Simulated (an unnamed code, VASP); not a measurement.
# Ga2S5 in VASP and in the unnamed code

File INCAR:

```
SYSTEM = Ga2S5
ALGO = Normal
EDIFF = 1E-6
EDIFFG = -0.01
ENCUT = 600
GGA = PE
IBRION = 2
ISIF = 3
ISMEAR = 0
LASPH = .TRUE.
LCHARG = .FALSE.
LREAL = .FALSE.
LWAVE = .FALSE.
NELM = 80
NSW = 100
PREC = Accurate
SIGMA = 0.1
```

File KPOINTS:

```
k-points
0
G
  6 6 8
  0 0 0
```

POSCAR

```
Ga2S5
1.0
    6.9898309527      0.0000000000      0.0000000000
   -3.4949154763      6.0533711732      0.0000000000
    0.0000000000      0.0000000000      5.4274517335
Ga S
2 5
Direct
    0.3333333333      0.6666666667      0.7699228693
    0.6666666667      0.3333333333      0.2300771307
    0.3333333333      0.6666666667      0.2587395167
    0.0000000000      0.5000000000      0.5000000000
    0.5000000000      0.5000000000      0.5000000000
    0.5000000000      0.0000000000      0.5000000000
    0.6666666667      0.3333333333      0.7412604833
```

Input for the unnamed code:

```yaml
crystal:
  lattice:
    - [6.9898309527, 0.0, 0.0]
    - [-3.4949154763, 6.0533711732, 0.0]
    - [0.0, 0.0, 5.4274517335]
  atoms:
    - { symbol: Ga, position: [0.3333333333, 0.6666666667, 0.7699228693] }
    - { symbol: Ga, position: [0.6666666667, 0.3333333333, 0.2300771307] }
    - { symbol: S, position: [0.3333333333, 0.6666666667, 0.2587395167] }
    - { symbol: S, position: [0.0, 0.5, 0.5] }
    - { symbol: S, position: [0.5, 0.5, 0.5] }
    - { symbol: S, position: [0.5, 0.0, 0.5] }
    - { symbol: S, position: [0.6666666667, 0.3333333333, 0.7412604833] }
basis:
  ecutwfc: 420
kpoints:
  mp_grid: { grid: [6, 6, 8] }
hamiltonian:
  xc: pbe
scf:
  occupations: { method: gaussian, width: 0.1 }
output:
  forces: true
  stress: true
  eigenvalues: true
  write_density: true
  write_potential: true
  elf: true
  volumetric_format: npy
relax:
  adjacent_minimum: "off"
  f_tol: 0.01
  max_steps: 80
  cell: { stress_tol: 0.05 }
```

Alike in both runs: task relaxation of cell and atoms; functional PBE; k mesh 6 × 6 × 8; occupations gaussian, width 0.1 eV; no spin polarisation.

|  | VASP | unnamed code |
| --- | --- | --- |
| version | VASP 6.6.1 | unnamed code |
| potentials or method | VASP PAW PBE potentials, release 64 (Ga_d, S) | scalar-relativistic, plane waves, PAW |
| plane-wave cutoff (eV) | 600 | 420 |
| valence electrons in the cell | 56 | 56 |

```csv
,VASP,unnamed code,unnamed code less VASP
"gap on the k mesh at the Fermi level, each at its own relaxed structure (eV)",none,none,-
relaxed volume (Å³/atom),33.28,33.29,+0.009
relaxed length of the cell vector where the two differ most in proportion (Å),5.309,5.304,-0.0049
```

A gap of «none» marks a metal or a gap that the smearing closes. The unnamed code's warnings: xc potential rough in thin density.

How long it took:

|  | VASP | unnamed code |
| --- | --- | --- |
| wall time | not given | 137 s |
| run on | 1 core | 1 thread |
| processor | AMD EPYC 9R45 (Zen 5) | Arm Neoverse V2 |
| launch command | `mpirun -np 1 vasp_std > vasp.out` | `dft run input.yaml --threads 1 --pin off --max-ram 2560MiB --backend cpu --events-out ev --progress --plain --runs-dir out` |

Each time is that of a single run on a shared host, so it is rough. The unnamed code's time covers its whole relaxation, of 7 steps. The unnamed code was a development build.
